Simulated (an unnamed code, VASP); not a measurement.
## La in VASP and in the unnamed code

Contents of INCAR:

```
PREC = Accurate ; ENCUT = 520
EDIFF = 1E-8 ; ISMEAR = -1
SIGMA = 0.05 ; LREAL = F
LASPH = T ; NELM = 80
ALGO = Normal ; ISIF = 2
LWAVE = F ; LCHARG = F
GGA = CA ; LEFG = T
NBANDS = 18
```

Contents of KPOINTS:

```
regular mesh
0
Gamma
  11 11 6
```

Contents of POSCAR:

```
La
1.0
    3.7748372251      0.0000000000      0.0000000000
   -1.8874186125      3.2691049321      0.0000000000
    0.0000000000      0.0000000000      6.1101998470
La
2
Direct
    0.3333333333      0.6666666667      0.2500000000
    0.6666666667      0.3333333333      0.7500000000
```

Input for the unnamed code:

```yaml
crystal:
  lattice:
    - [3.7748372251, 0.0, 0.0]
    - [-1.8874186125, 3.2691049321, 0.0]
    - [0.0, 0.0, 6.110199847]
  atoms:
    - { symbol: La, position: [0.3333333333, 0.6666666667, 0.25] }
    - { symbol: La, position: [0.6666666667, 0.3333333333, 0.75] }
kpoints:
  mp_grid: { grid: [11, 11, 6] }
scf:
  occupations: { method: fermi_dirac, width: 0.05 }
hamiltonian:
  xc: lda
  pseudopotentials: { kind: all_electron, datasets: crystal }
output:
  forces: true
  stress: true
  eigenvalues: true
  efg: { contact_densities: true }
```

Change from the starting cell: volume scaled by 1.02, crystal datasets.

Alike in both runs: task electric field gradients; functional LDA; k mesh 11 × 11 × 6; occupations fermi-dirac, width 0.05 eV; no spin polarisation.

|  | VASP | unnamed code |
| --- | --- | --- |
| version | VASP 6.6.1 | unnamed code |
| potentials or method | VASP PAW LDA potentials, release 64 (La), cutoff 520 eV | all-electron PAW with datasets made for the crystal, scalar-relativistic |

The unnamed code gave:

```
pressure (GPa)                                                : -3.4
traceless stress, the component that is largest in VASP (GPa) : -0.11
size of Vzz on the site where it differs most (V/Å²)          : 8.6
```

Which values does VASP return?

Pressure (GPa): -3.5; traceless stress, the component that is largest in VASP (GPa): -0.12; size of Vzz on the site where it differs most (V/Å²): 9.8.

LDA's correlation is that of Perdew and Zunger in VASP and of Perdew and Wang (1992) in the unnamed code. The unnamed code ran all-electron here, and VASP with PAW potentials.

Spin-orbit coupling is off throughout.

Time and hardware:

- unnamed code: 10 s of wall time on 1 thread of an Intel Xeon 6975P-C (Granite Rapids), started by `dft run input.yaml --threads 1 --pin off --max-ram 3072MiB --backend cpu --events-out ev --progress --plain --runs-dir out`.

Each time is that of a single run on a host shared with other jobs, which can slow it. A time includes anything else that the run computed. The unnamed code was a development build. These times show the scale of the cost.
